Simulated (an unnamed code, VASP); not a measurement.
One calculation of ScHO2, two programs

File INCAR:

```
PREC = Accurate ; ENCUT = 520
EDIFF = 1E-7 ; ISMEAR = 0
SIGMA = 0.05 ; LREAL = False
LASPH = True ; NELM = 100
ALGO = Normal ; ISIF = 2
LWAVE = False ; LCHARG = False
GGA = PS ; NBANDS = 20
```

File KPOINTS:

```
Automatic mesh
0
Gamma
  9 9 9
```

POSCAR

```
ScHO2
1.0
    1.6165890435      0.9333381194      4.5309241552
   -1.6165890435      0.9333381194      4.5309241552
    0.0000000000     -1.8666762389      4.5309241552
Sc H O
1 1 2
Direct
   -0.0486214567      0.0049496971      0.0245581004
    0.5000000000      0.5000000000      0.5000000000
    0.5897010000      0.5897010000      0.5897010000
    0.4102990000      0.4102990000      0.4102990000
```

Input for the unnamed code:

```yaml
crystal:
  lattice:
    - [1.6165890435, 0.9333381194, 4.5309241552]
    - [-1.6165890435, 0.9333381194, 4.5309241552]
    - [0.0, -1.8666762389, 4.5309241552]
  atoms:
    - { symbol: Sc, position: [-0.0486214567, 0.0049496971, 0.0245581004] }
    - { symbol: H, position: [0.5, 0.5, 0.5] }
    - { symbol: O, position: [0.589701, 0.589701, 0.589701] }
    - { symbol: O, position: [0.410299, 0.410299, 0.410299] }
basis:
  ecutwfc: 420
kpoints:
  mp_grid: { grid: [9, 9, 9] }
hamiltonian:
  xc: pbesol
scf:
  occupations: { method: gaussian, width: 0.05 }
output:
  forces: true
  stress: true
  eigenvalues: true
```

Change from the starting cell: all Sc atoms moved -0.150 Å, as atom 1 along Cartesian [1 1 1].

Alike in both runs: task single point; functional PBEsol; k mesh 9 × 9 × 9; occupations gaussian, width 0.05 eV; no spin polarisation.

|  | VASP | unnamed code |
| --- | --- | --- |
| version | VASP 6.6.1 | unnamed code |
| potentials or method | VASP PAW PBE potentials, release 64 (Sc_sv, H, O) | scalar-relativistic, plane waves, PAW |
| plane-wave cutoff (eV) | 520 | 420 |
| valence electrons in the cell | 24 | 24 |

The unnamed code gave:

- gap on the k mesh at the Fermi level (eV): 4.03
- least direct gap on the mesh (eV): 4.44
- pressure (GPa): -4.1
- traceless stress, the component that is largest in VASP (GPa): 1.55
- rms of the force components (eV/Å): 0.499

Question: Estimate VASP's values.

Answer: gap on the k mesh at the Fermi level (eV): 4.01; least direct gap on the mesh (eV): 4.42; pressure (GPa): -3.4; traceless stress, the component that is largest in VASP (GPa): 1.62; rms of the force components (eV/Å): 0.506.

VASP's potentials were made for PBE, not for PBEsol. Atom by atom the forces differ by 0.024 eV/Å (rms over components).
